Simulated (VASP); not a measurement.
# Ta (Fm-3m) in VASP: further runs

Ta is run at these levels: PBE; tasks: single point.

Program: VASP 6.6.1. These are calculated values, not measurements. Logs are shortened: lines on timing, memory, paths and dates and some standing lists are left out, and cuts for length are marked.

## (1) The cell of the first run

Symmetry: Fm-3m, No. 225, cubic system. The conventional cell has a = 4.251 Å, b = 4.251 Å, c = 4.251 Å, α = 90.00°, β = 90.00°, γ = 90.00°. Within 4.0 Å of Ta (site symmetry m-3m) lie 12 Ta at 3.01 Å.

## (2) Single point, PBE (volume scaled by 1.02)

The input, INCAR:

```
PREC     = Accurate       # precision mode
ENCUT    = 520            # plane-wave cutoff, eV
EDIFF    = 1E-6           # SCF threshold, eV
ISMEAR   = -1             # smearing method
SIGMA    = 0.05           # smearing width, eV
LREAL    = F              # projectors in reciprocal space
LASPH    = T              # aspherical terms in the spheres
NELM     = 100            # most SCF steps
ALGO     = Normal         # electronic algorithm
ISIF     = 2              # what is computed and relaxed
LWAVE    = F              # write WAVECAR
LCHARG   = F              # write CHGCAR
GGA      = PE             # functional
NBANDS   = 12             # bands
```

The input, KPOINTS:

```
Automatic mesh
0
Gamma
  14 14 14
```

The input, POSCAR:

```
Ta
1.0
    0.0000000000      2.1253060449      2.1253060449
    2.1253060449      0.0000000000      2.1253060449
    2.1253060449      2.1253060449      0.0000000000
Ta
1
Direct
    0.0000000000      0.0000000000      0.0000000000
```

Potentials or basis: VASP PAW PBE potentials, release 64 (Ta_pv).

Run with:

```sh
cat potpaw_PBE.64/Ta_pv/POTCAR > POTCAR
mpirun -np 1 vasp_std > vasp.out
```

OUTCAR:

```text
PREC = Accurate
   ENCUT = 520
   EDIFF = 1E-6
   ISMEAR = -1
   LREAL = F
   LASPH = T
   NELM = 100
   ISIF = 2
   GGA = PE

 ion  position               nearest neighbor table
   1  0.000  0.000  0.000-

  LATTYP: Found a face centered cubic cell.
 ALAT       =     4.2506120898

  Lattice vectors:

 A1 = (   0.0000000000,   2.1253060449,   2.1253060449)
 A2 = (   2.1253060449,   0.0000000000,   2.1253060449)
 A3 = (   2.1253060449,   2.1253060449,   0.0000000000)

Analysis of symmetry for initial positions (statically):
=====================================================================
 Subroutine PRICEL returns:
 Original cell was already a primitive cell.

 Routine SETGRP: Setting up the symmetry group for a
 face centered cubic supercell.

 Subroutine GETGRP returns: Found 48 space group operations
 (whereof 48 operations were pure point group operations)
 out of a pool of 48 trial point group operations.

The static configuration has the point symmetry O_h .

Analysis of symmetry for dynamics (positions and initial velocities):
=====================================================================
 Subroutine PRICEL returns:
 Original cell was already a primitive cell.

 Routine SETGRP: Setting up the symmetry group for a
 face centered cubic supercell.

 Subroutine GETGRP returns: Found 48 space group operations
 (whereof 48 operations were pure point group operations)
 out of a pool of 48 trial point group operations.

The dynamic configuration has the point symmetry O_h .

 Subroutine INISYM returns: Found 48 space group operations
 (whereof 48 operations are pure point group operations),
 and found     1 'primitive' translations

----------------------------------------------------------------------------------------

                                     Primitive cell

  volume of cell :      19.1997

  direct lattice vectors                    reciprocal lattice vectors
     0.000000000  2.125306045  2.125306045    -0.235260235  0.235260235  0.235260235
     2.125306045  0.000000000  2.125306045     0.235260235 -0.235260235  0.235260235
     2.125306045  2.125306045  0.000000000     0.235260235  0.235260235 -0.235260235

  length of vectors
     3.005636633  3.005636633  3.005636633     0.407482680  0.407482680  0.407482680

  position of ions in fractional coordinates (direct lattice)
     0.000000000  0.000000000  0.000000000

  ion indices of the primitive-cell ions
   primitive index   ion index
                 1           1

----------------------------------------------------------------------------------------

 KPOINTS: Automatic mesh

Automatic generation of k-mesh.
 Grid dimensions read from file:
 generate k-points for:   14   14   14

 Generating k-lattice:

  Cartesian coordinates                     Fractional coordinates (reciprocal lattice)
    -0.016804303  0.016804303  0.016804303     0.071428571  0.000000000  0.000000000
     0.016804303 -0.016804303  0.016804303     0.000000000  0.071428571  0.000000000
     0.016804303  0.016804303 -0.016804303     0.000000000  0.000000000  0.071428571

  Length of vectors
     0.029105906  0.029105906  0.029105906

  Shift w.r.t. Gamma in fractional coordinates (k-lattice)
     0.000000000  0.000000000  0.000000000

 Subroutine IBZKPT returns following result:
 ===========================================

 Found    104 irreducible k-points:

 Following reciprocal coordinates:
            Coordinates               Weight
  0.000000  0.000000  0.000000      1.000000
  0.071429  0.000000  0.000000      8.000000
  0.142857  0.000000  0.000000      8.000000
  0.214286  0.000000  0.000000      8.000000
  0.285714  0.000000  0.000000      8.000000
  0.357143  0.000000  0.000000      8.000000
[... 16 lines left out ...]
  0.214286  0.142857  0.000000     24.000000
  0.285714  0.142857  0.000000     24.000000
 [... further k-points ...]
   k-points           NKPTS =    104   k-points in BZ     NKDIM =    104   number of bands    NBANDS=     12
   number of dos      NEDOS =    301   number of ions     NIONS =      1
   total plane-waves  NPLWV =  13824
   dimension x,y,z NGX =    24 NGY =   24 NGZ =   24
   dimension x,y,z NGXF=    48 NGYF=   48 NGZF=   48
   ions per type =               1
   NGX,Y,Z   is equivalent  to a cutoff of  13.27, 13.27, 13.27 a.u.
   NGXF,Y,Z  is equivalent  to a cutoff of  26.55, 26.55, 26.55 a.u.
 SYSTEM =  unknown system
   PREC   = accura    normal or accurate (medium, high low for compatibility)
   ISTART =      0    job   : 0-new  1-cont  2-samecut
   ICHARG =      2    charge: 1-file 2-atom 10-const
   ISPIN  =      1    spin polarized calculation?
   LNONCOLLINEAR =      F non collinear calculations
   LSORBIT =      F    spin-orbit coupling
   LASPH  =      T    aspherical Exc in radial PAW
   ENCUT  =  520.0 eV  38.22 Ry    6.18 a.u.   5.59  5.59  5.59*2*pi/ulx,y,z
   NELM   =    100;   NELMIN=  2; NELMDL= -5     # of ELM steps
   EDIFF  = 0.1E-05   stopping-criterion for ELM
   LREAL  =      F    real-space projection
   EDIFFG = 0.1E-04   stopping-criterion for IOM
   NSW    =      0    number of steps for IOM
   IBRION =     -1    ionic relax: 0-MD 1-quasi-New 2-CG
   NFREE  =      0    steps in history (QN), initial steepest desc. (CG)
   ISIF   =      2    stress and relaxation
   ISYM   =      2    0-nonsym 1-usesym 2-fastsym
   POTIM  = 0.5000    time-step for ionic-motion
   TEBEG  =    0.0;   TEEND  =   0.0 temperature during run
   PSTRESS=    0.0 pullay stress
   NELECT =      11.0000    total number of electrons
   NUPDOWN=      -1.0000    fix difference up-down
   EMIN   =  10.00;   EMAX   =-10.00  energy-range for DOS
   EFERMI =   0.00;   METHOD = LEGACY
   ISMEAR =    -1;   SIGMA  =   0.05  broadening in eV -4-tet -1-fermi 0-gaus
   EFERMI_NEDOS =   21; number of points for ismear=-14 and -15
   IALGO  =     38    algorithm
   IMIX   =      4    mixing-type and parameters
     AMIX     =   0.40;   BMIX     =  1.00
     AMIX_MAG =   1.60;   BMIX_MAG =  1.00
  volume/ion in A,a.u.               =      19.20       129.57
  Fermi-wavevector in a.u.,A,eV,Ry     =   1.359693  2.569448 25.153982  1.848766
  Thomas-Fermi vector in A             =   2.486419
   LORBIT       =      0    0 simple, 1 ext, 2 COOP (PROOUT), +10 PAW based schemes
   GGA     = PE    functional components
   LHFCALC =     F    Hartree Fock is set to
   AEXX    =    0.0000 exact exchange contribution
   IVDW    =     0    specifies the selected vdW correction
   LEPSILON=     F    determine dielectric tensor
   LRPA    =     F    only Hartree local field effects (RPA)
 non-spin polarized calculation
  energy-cutoff  :      520.00
  volume of cell :       19.20
 maximum number of plane-waves:       533
   NGX = 11   NGY = 11   NGZ = 11

 number of electron      11.0000000 magnetization

 Free energy of the ion-electron system (eV)
  ---------------------------------------------------
  ext. energy  EPLUGINS =         0.00000000
  ---------------------------------------------------
  free energy    TOTEN  =       -11.57346755 eV

  energy without entropy =      -11.56347358  energy(sigma->0) =      -11.56847057

 E-fermi :   5.3487     XC(G=0): -12.2982

 val. band max:        5.3354518078   @ k =   0.3571   0.2143   0.0000
 cond. band min:       5.3504637541   @ k =   0.5000   0.2857   0.0000
 fundamental gap:      0.0150119463
 Fermi energy:         5.3486996080

 k-point     1 :       0.0000    0.0000    0.0000
  band No.  band energies     occupation
      1     -28.3678      2.00000
      2     -28.3678      2.00000
      3     -28.3678      2.00000
      4      -2.6901      2.00000
      5       5.7954      0.00026
      6       5.7954      0.00026
      7       5.7954      0.00026
      8       8.7022      0.00000
      9       8.7022      0.00000
     10      17.7397      0.00000
     11      19.4038      0.00000
     12      22.4901      0.00000

 k-point     2 :       0.0714    0.0000    0.0000
  band No.  band energies     occupation
      1     -28.4175      2.00000
      2     -28.3741      2.00000
      3     -28.3741      2.00000
      4      -2.4911      2.00000
      5       5.6245      0.00802
      6       5.8893      0.00004
      7       5.8893      0.00004
      8       8.6122      0.00000
      9       8.6122      0.00000
     10      18.1547      0.00000
     11      19.4035      0.00000
     12      21.5187      0.00000

 k-point     3 :       0.1429    0.0000    0.0000
  band No.  band energies     occupation
      1     -28.5548      2.00000
      2     -28.3918      2.00000
      3     -28.3918      2.00000
      4      -1.9257      2.00000
      5       5.2164      1.86753
      6       6.1055      0.00000
      7       6.1055      0.00000
      8       8.4549      0.00000
      9       8.4549      0.00000
     10      19.0724      0.00000
     11      19.4022      0.00000
     12      20.1909      0.00000
[... 286 lines left out ...]
 k-point    23 :       0.2143    0.1429    0.0000
  band No.  band energies     occupation
      1     -28.6755      2.00000
      2     -28.4652      2.00000
      3     -28.4576      2.00000
      4      -1.0390      2.00000
      5       4.4210      2.00000
      6       6.4684      0.00000
      7       6.7214      0.00000
      8       7.3242      0.00000
      9       9.2543      0.00000
     10      19.4009      0.00000
     11      20.3605      0.00000
     12      21.0410      0.00000

 k-point    24 :       0.2857    0.1429    0.0000
  band No.  band energies     occupation
      1     -28.8466      2.00000
      2     -28.4969      2.00000
      3     -28.4874      2.00000
      4      -0.1992      2.00000
      5       4.1068      2.00000
      6       5.9295      0.00002
      7       6.8281      0.00000
      8       8.0461      0.00000
      9       9.6568      0.00000
     10      19.1067      0.00000
     11      19.4165      0.00000
     12      22.0005      0.00000

 [... further k-points ...]
[... 5 lines left out ...]
  --------------------------------------------------------------------------------------
  -------------------------------------------------------------------------------------
  Total       -0.4352584     -0.4352584     -0.4352584      0.0000000      0.0000000     -0.0000000
  in kB      -36.3214590    -36.3214590    -36.3214590      0.0000000      0.0000000     -0.0000000
  external PRESSURE =     -36.3214590 kB  Pullay stress =       0.0000000 kB

 VOLUME and BASIS-vectors are now :
 -----------------------------------------------------------------------------
  energy-cutoff  :      520.00
  volume of cell :       19.20
      direct lattice vectors                 reciprocal lattice vectors
     0.000000000  2.125306045  2.125306045    -0.235260235  0.235260235  0.235260235
     2.125306045  0.000000000  2.125306045     0.235260235 -0.235260235  0.235260235
     2.125306045  2.125306045  0.000000000     0.235260235  0.235260235 -0.235260235

 POSITION                                       TOTAL-FORCE (eV/Angst)
 -----------------------------------------------------------------------------------
      0.00000      0.00000      0.00000        -0.000000     -0.000000     -0.000000
 -----------------------------------------------------------------------------------
    total drift:                                0.000000     -0.000000     -0.000000

  FREE ENERGIE OF THE ION-ELECTRON SYSTEM (eV)
  ---------------------------------------------------
  free  energy   TOTEN  =       -11.5734675485 eV

  energy  without entropy=      -11.5634735818  energy(sigma->0) =      -11.56847057
```

Run time: 22 s. Hardware: 1 thread of AMD EPYC 7R43 (Zen 3), shared host; peak memory 0.12 GiB.

Results:

```yaml
Free_energy: -11.5735 eV
Pressure: -3.6 GPa
```

Levels at points of the mesh, in eV from the Fermi level:
```csv
k point,band 1,band 2,band 3,band 4,band 5,band 6,band 7,band 8,band 9,band 10
"(0.00, 0.00, 0.00)",-33.72,-33.72,-33.72,-8.04,0.45,0.45,0.45,3.35,3.35,12.39
"(0.50, 0.00, 0.00)",-34.66,-33.84,-33.84,-4.53,0.23,0.23,0.60,5.61,5.61,9.69
"(0.50, 0.50, 0.00)",-34.60,-34.06,-34.06,-4.27,-3.24,2.76,5.60,6.27,6.27,10.86
```

Caveat: spin-orbit coupling is left out, which moves the levels of the heavy elements.

## (3) Single point, PBE (volume scaled by 1.06)

The input, INCAR:

```
SYSTEM = Ta
PREC = Accurate
ENCUT = 520
EDIFF = 1E-6
ISMEAR = -1
SIGMA = 0.05
LREAL = .False.
LASPH = .True.
NELM = 80
ALGO = Normal
ISIF = 2
LWAVE = .False.
LCHARG = .False.
GGA = PE
NBANDS = 12
```

The input, KPOINTS:

```
regular mesh
0
Gamma
  14 14 14
  0 0 0
```

The input, POSCAR:

```
Ta
1.0
    0.0000000000      2.1527323736      2.1527323736
    2.1527323736      0.0000000000      2.1527323736
    2.1527323736      2.1527323736      0.0000000000
Ta
1
Direct
    0.0000000000      0.0000000000      0.0000000000
```

Potentials or basis: VASP PAW PBE potentials, release 64 (Ta_pv).

Run with:

```sh
cat potpaw_PBE.64/Ta_pv/POTCAR > POTCAR
mpirun -np 1 vasp_std > vasp.out
```

Run time: 30 s. Hardware: 1 thread of AMD EPYC 7R43 (Zen 3), shared host; peak memory 0.12 GiB.

It converged, with:

* Free energy: -11.5412 eV
* Pressure: -10.0 GPa

Levels at points of the mesh, in eV from the Fermi level:
```
           k point  band 1  band 2  band 3  band 4  band 5  band 6  band 7  band 8  band 9  band 10
(0.00, 0.00, 0.00)  -33.86  -33.86  -33.86   -7.87    0.45    0.45    0.45    3.21    3.21    12.28
(0.50, 0.00, 0.00)  -34.68  -33.97  -33.97   -4.38    0.26    0.26    0.49    5.34    5.34     9.17
(0.50, 0.50, 0.00)  -34.63  -34.16  -34.16   -4.07   -3.06    2.56    5.33    5.96    5.96    10.53
```

Caveat: spin-orbit coupling is left out, which moves the levels of the heavy elements.

(Part 1 of 2 ends here.)
